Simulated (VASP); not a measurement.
Here is a VASP 6.6.1 calculation.

File INCAR:

```
ALGO = Normal ; EDIFF = 1E-6
ENCUT = 520 ; GGA = PE
GGA_COMPAT = F ; ISIF = 2
ISMEAR = 0 ; ISPIN = 2
IVDW = 12 ; LASPH = T
LCHARG = F ; LORBIT = 11
LREAL = Auto ; LWAVE = F
MAGMOM = 0 0 0 0 0 0 0 0 0 0 0 0 0 0 0 0 0 0 0 0 0 0 0 0 0 0 0 0 0 0 0 0 0 0 0 0 0 0 0 0 0 0 0 0 0 0 0 0 0 0 0 0 0 0 0 0 0 0 0 0 0.5 -0.5 0 ; NBANDS = 189
NELM = 200 ; NELMDL = -8
PREC = Accurate ; SIGMA = 0.03
```

The input KPOINTS:

```
k-points
0
Gamma
  1 1 1
```

File POSCAR:

```
Al24H2O37
1.0
    9.5180000000      0.0000000000      0.0000000000
   -4.7590000000      8.2428300000      0.0000000000
    0.0000000000      0.0000000000     21.5063460000
Al O H
24 37 2
Direct
    0.0000000000      0.0000000000      0.2169200000
    0.3349935500      0.1665735700      0.3034391000
   -0.0016788400     -0.0009983300      0.3583391400
    0.3333330000      0.1666670000      0.1162450000
    0.1666670000      0.3333330000      0.1941760000
    0.1672954400      0.3351053300      0.3160812500
    0.0000000000      0.5000000000      0.2169200000
    0.3346638500      0.6654920500      0.3052022600
   -0.0002915500      0.5002310700      0.3605929500
    0.3333330000      0.6666670000      0.1162450000
    0.1666670000      0.8333330000      0.1941760000
    0.1664797000      0.8331873200      0.3175781400
    0.5000000000      0.0000000000      0.2169200000
    0.8326971900      0.1671466600      0.3055756700
    0.5005547800      0.0002657300      0.3619621700
    0.8333330000      0.1666670000      0.1162450000
    0.6666670000      0.3333330000      0.1941760000
    0.6648005600      0.3345920300      0.3172033400
    0.5000000000      0.5000000000      0.2169200000
    0.8302421800      0.6654105800      0.3048144900
    0.5077688000      0.5086278700      0.3809383900
    0.8333330000      0.6666670000      0.1162450000
    0.6666670000      0.8333330000      0.1941760000
    0.6653770400      0.8314850000      0.3168081200
    0.1531200000      0.0000000000      0.1552100000
    0.0000000000      0.1531200000      0.1552100000
    0.3468800000      0.3468800000      0.1552100000
    0.4939086100      0.1751676400      0.3587083300
    0.3281055700      0.3227763400      0.3581146600
    0.1808955100      0.0071244500      0.3582536400
    0.0103930600      0.3351070300      0.2585672300
    0.1653554100      0.1763682300      0.2583911400
    0.3211227500      0.4871147300      0.2574838900
    0.1531200000      0.5000000000      0.1552100000
    0.0000000000      0.6531200000      0.1552100000
    0.3468800000      0.8468800000      0.1552100000
    0.4953024000      0.6741123600      0.3580696900
    0.3249099000      0.8196372500      0.3588978500
    0.1806044500      0.5042320900      0.3597418700
    0.0109705500      0.8356428800      0.2586929700
    0.1646217000      0.6754479900      0.2587654500
    0.3230908700      0.9878070900      0.2579467300
    0.6531200000      0.0000000000      0.1552100000
    0.5000000000      0.1531200000      0.1552100000
    0.8468800000      0.3468800000      0.1552100000
    0.9975974100      0.1772280900      0.3589698700
    0.8234362500      0.3200388600      0.3587526200
    0.6806649700      0.0044890600      0.3589034900
    0.5110893200      0.3329825400      0.2570457300
    0.6647574400      0.1757500300      0.2584363100
    0.8236161800      0.4889235900      0.2582154400
    0.6531200000      0.5000000000      0.1552100000
    0.5000000000      0.6531200000      0.1552100000
    0.8468800000      0.8468800000      0.1552100000
    0.9942443100      0.6755753600      0.3587755200
    0.8227975800      0.8182578100      0.3590570600
    0.6778178100      0.5055110300      0.3578499300
    0.5112293800      0.8351275500      0.2581998100
    0.6666122000      0.6791740700      0.2566353000
    0.8257683500      0.9903411400      0.2590500000
    0.4141194100      0.4202763000      0.4583373100
    0.3296802800      0.3280093100      0.4182664200
    0.3560427400      0.4708033600      0.4757325300
```

Potentials or basis: VASP PAW PBE potentials, release 64 (Al, O, H).

Run with:

```console
$ cat potpaw_PBE.64/Al/POTCAR potpaw_PBE.64/O/POTCAR potpaw_PBE.64/H/POTCAR > POTCAR
$ mpirun -np 1 vasp_gam > vasp.out
```

Problem. Predict the largest force.

Solution. 6.587 eV/Å.

Problem. What does it give for the net moment?

Solution. 0.00 μB per cell.

Problem. What does it give for the dispersion energy per atom?

Solution. -0.157 eV.

Forces in eV/Å, atoms in the order of the input:
```
Al  -0.014 -0.022 -2.479
Al  -0.004  0.013  0.008
Al   0.007  0.007  0.042
Al   0.027  0.026  6.572
Al   0.023  0.116 -0.671
Al   0.016  0.004  0.009
Al  -0.033  0.031 -2.363
Al   0.004 -0.002  0.013
Al  -0.004 -0.005  0.039
Al   0.018 -0.020  6.587
Al   0.014 -0.012 -0.536
Al   0.007  0.000  0.010
Al   0.034  0.005 -2.343
Al   0.008  0.000  0.011
Al  -0.009  0.004  0.034
Al  -0.008  0.005  6.586
Al  -0.072 -0.034 -0.503
Al  -0.005  0.005  0.002
Al  -0.001  0.041 -1.822
Al  -0.004  0.001  0.007
Al   0.010 -0.020  0.035
Al  -0.042 -0.002  6.577
Al   0.061 -0.119 -0.549
Al  -0.002 -0.006  0.017
O    1.881  0.487 -1.210
O   -1.371  1.405 -1.195
O   -0.531 -1.945 -1.306
O   -0.018  0.018 -0.013
O   -0.011 -0.008 -0.008
O    0.021  0.000 -0.015
O    0.001 -0.003  0.000
O    0.002 -0.002  0.002
O   -0.003  0.002  0.003
O    1.843  0.497 -1.269
O   -1.355  1.421 -1.193
O   -0.534 -1.909 -1.238
O   -0.016  0.014 -0.016
O   -0.002 -0.023 -0.016
O    0.021  0.003 -0.019
O    0.002 -0.003  0.001
O    0.000  0.004  0.000
O   -0.001  0.000  0.004
O    1.932  0.500 -1.216
O   -1.374  1.339 -1.312
O   -0.507 -1.904 -1.237
O   -0.021  0.015 -0.019
O   -0.010 -0.023 -0.019
O    0.029 -0.005 -0.021
O   -0.001 -0.003  0.006
O   -0.003  0.004  0.004
O   -0.003 -0.005  0.000
O    1.942  0.519 -1.326
O   -1.452  1.399 -1.336
O   -0.476 -1.821 -1.285
O   -0.012  0.021 -0.019
O   -0.012 -0.014 -0.019
O    0.019  0.002 -0.011
O    0.004  0.000  0.001
O    0.003 -0.001  0.003
O   -0.006  0.001 -0.001
O    0.080 -0.012 -0.063
H    0.001 -0.043 -0.014
H   -0.094  0.059  0.085
```

Caveat: the k points lie up to 0.76 Å⁻¹ apart; there is no dipole correction, which matters where the two faces differ.

Time and hardware: the PBE+D3(BJ) single point behind this (63 atoms in its input) took 50 min of wall time on one MPI rank of Intel Xeon 8259CL. The host was shared, so the time is rough.
